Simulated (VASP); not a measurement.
**AlGaN2: single point with r2SCAN**

Crystal: AlGaN2.

```
CELL_PARAMETERS angstrom
3.23510 0.00000 0.00000
0.00000 3.23510 0.00000
0.00000 0.00000 4.49020
ATOMIC_POSITIONS crystal
Al 0.50000 0.50000 0.50000
Ga 0.00000 0.00000 0.00000
N 0.50000 0.00000 0.73826
N 0.00000 0.50000 0.26174
```

This cell differs from its parent crystal: strain +0.030 along x and y, +0.015 along z.

| Item | Value |
| --- | --- |
| Program | VASP 6.6.1 |
| Task | single point |
| Functional | r2SCAN |
| Potentials or basis | VASP PAW PBE potentials, release 64 (Al, Ga_d, N_h) |
| Cutoff | 1460 eV |
| k mesh | 8 × 8 × 6 |
| Occupations | gaussian, width 0.05 eV |
| Spin | no spin polarisation |

```json
{
 "Pressure": "-13.1 GPa",
 "Largest force": "0.019 eV/Å",
 "Band gap on the k mesh": "2.82 eV"
}
```

Forces on the atoms (eV/Å):
```
Al   0.000  0.000  0.000
Ga   0.000  0.000  0.000
N    0.000  0.000 -0.019
N    0.000  0.000  0.019
```

Stress tensor (GPa, compression positive):
```
-13.85   0.00   0.00
  0.00 -13.85   0.00
  0.00   0.00 -11.61
```

Levels at points of the mesh, in eV from the valence-band top:
```tsv
k point	band 10	band 11	band 12	band 13	band 14	band 15	band 16	band 17
(0.00, 0.00, 0.00)	-2.27	-0.13	0.00	0.00	2.82	3.99	7.77	11.50
(0.50, 0.00, 0.00)	-2.68	-2.65	-1.02	-0.65	7.05	7.51	8.35	8.50
(0.50, 0.50, 0.00)	-2.13	-2.08	-2.08	-2.06	3.84	3.84	6.61	9.24
(0.00, 0.00, 0.50)	-1.52	-1.52	-0.96	-0.96	5.51	5.63	8.05	9.45
(0.50, 0.00, 0.50)	-1.00	-0.77	-0.54	-0.50	5.21	6.72	9.58	9.80
(0.50, 0.50, 0.50)	-3.66	-3.10	-2.96	-2.96	6.70	6.70	8.79	11.28
```

Wall time 5.5 min on 1 thread of Intel(R) Xeon(R) 6975P-C (Granite Rapids), with other jobs on the host, peak memory 0.52 GiB.

Caveat: the cell differs from its parent crystal (strain +0.030 along x and y, +0.015 along z); the cell stands under tension; the PAW data sets were made with another functional, which shifts forces and pressure a little.
